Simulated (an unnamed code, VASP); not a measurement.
**One calculation of CuAu, two programs**

File INCAR:

```
SYSTEM = CuAu
ALGO = Normal
EDIFF = 1E-6
ENCUT = 600
GGA = RE
GGA_COMPAT = .FALSE.
ISIF = 2
ISMEAR = 1
LASPH = .TRUE.
LCHARG = .FALSE.
LREAL = .FALSE.
LWAVE = .FALSE.
NBANDS = 18
NELM = 120
PREC = Accurate
SIGMA = 0.1
```

The input KPOINTS:

```
k-points
0
G
  6 6 4
  0 0 0
```

File POSCAR:

```
CuAu
1.0
    2.8107494600      0.0000000000      0.0000000000
    0.0000000000      2.8107494600      0.0000000000
    0.0000000000      0.0000000000      3.6850000000
Cu Au
1 1
Direct
    0.5000000000      0.5000000000      0.5000000000
    0.0000000000      0.0000000000      0.0000000000
```

Input for the unnamed code:

```yaml
crystal:
  lattice:
    - [2.81074946, 0.0, 0.0]
    - [0.0, 2.81074946, 0.0]
    - [0.0, 0.0, 3.685]
  atoms:
    - { symbol: Cu, position: [0.5, 0.5, 0.5] }
    - { symbol: Au, position: [0.0, 0.0, 0.0] }
accuracy: medium
basis:
  ecutwfc: 420.0
kpoints:
  mp_grid:
    grid: [6, 6, 4]
  band_path:
    path:
      - [0.0, 0.0, 0.0]
      - [0.0, 0.5, 0.0]
      - [0.5, 0.5, 0.0]
      - [0.0, 0.0, 0.0]
      - [0.0, 0.0, 0.5]
      - [0.0, 0.5, 0.5]
      - [0.5, 0.5, 0.5]
      - [0.0, 0.0, 0.5]
    npoints: 4
hamiltonian:
  xc: revpbe
scf:
  n_extra_bands: 10
  mixing:
    algorithm: broyden
    preconditioner: kerker
  occupations:
    method: cold
    width: 0.1
output:
  stress: true
  eigenvalues: true
```

Alike in both runs: task single point; functional revPBE; k mesh 6 × 6 × 4; no spin polarisation.

|  | VASP | unnamed code |
| --- | --- | --- |
| version | VASP 6.6.1 | unnamed code |
| potentials or method | VASP PAW PBE potentials, release 64 (Cu, Au), cutoff 600 eV | plane waves, PAW |
| occupations | methfessel-paxton of order 1, width 0.1 eV | cold, width 0.1 eV |
| valence electrons in the cell | 22 | 38 |

VASP gave:

| Quantity | Value |
| --- | --- |
| gap on the k mesh at the Fermi level (eV) | none |
| pressure (GPa) | 8.4 |
| traceless stress, the component that is largest in VASP (GPa) | -2.24 |

Q: Which values does the unnamed code return?

A: gap on the k mesh at the Fermi level (eV): none; pressure (GPa): 8.3; traceless stress, the component that is largest in VASP (GPa): -2.38.

VASP's potentials were made for PBE, not for revPBE. A gap of «none» marks a metal or a gap that the smearing closes. VASP's potentials hold 22 valence electrons a cell and the unnamed code's 38, so a difference there can come from the potentials and not from the codes.

The k mesh is coarse, so the values compare programs but aren't converged. Neither program's run includes spin-orbit coupling.
